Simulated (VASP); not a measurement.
Wanted: the native input for a VASP 6.6.1 run.

```yaml
Task: single point
Functional: PBE
Dispersion: D3(BJ)
Potentials_or_basis: VASP PAW PBE potentials, release 64 (W_sv, S)
Cutoff: 520 eV
k_mesh: 12 × 12 × 4
Occupations: gaussian, width 0.02 eV
Spin: no spin polarisation
Dipole_correction: no
Further_INCAR_settings: ALGO = Normal; EDIFF = 1e-07; NBANDS = 35
```

The structure of WS2 lies in POSCAR:

```
WS2
1.0
    3.0595335498      0.0000000000      0.0000000000
   -1.5297667749      2.6496337778      0.0000000000
    0.0000000000      0.0000000000     11.7811103733
W S
2 4
Direct
    0.3333333333      0.6666666667      0.7500339188
    0.6666666667      0.3333333333      0.2499660812
    0.3333333333      0.6666666667      0.1140096144
    0.6666666667      0.3333333333      0.6140767716
    0.3333333333      0.6666666667      0.3859232284
    0.6666666667      0.3333333333      0.8859903856
```

These files were run (other wordings do the same):

INCAR

```
SYSTEM = WS2
PREC = Accurate
ENCUT = 520
EDIFF = 1E-7
ISMEAR = 0
SIGMA = 0.02
LREAL = .False.
LASPH = .True.
NELM = 80
ALGO = Normal
ISIF = 2
LWAVE = .False.
LCHARG = .False.
GGA = PE
IVDW = 12
NBANDS = 35
```

KPOINTS

```
Automatic mesh
0
Gamma
  12 12 4
  0 0 0
```

Potentials or basis: VASP PAW PBE potentials, release 64 (W_sv, S).

Launch:

```sh
$ cat potpaw_PBE.64/W_sv/POTCAR potpaw_PBE.64/S/POTCAR > POTCAR
$ mpirun -np 1 vasp_std > vasp.out
```

Results of the run:

```yaml
Pressure: 8.9 GPa
Band_gap_on_the_k_mesh: 0.69 eV (least direct gap 1.94 eV)
Dispersion_energy_per_atom: -0.479 eV
```

Caveat: the stress differs along the axes, from 4 to 11 GPa; spin-orbit coupling is left out, which moves the levels of the heavy elements.

Wall time 2 min on 1 thread of Intel(R) Xeon(R) 6975P-C (Granite Rapids), with other jobs on the host, peak memory 0.34 GiB.
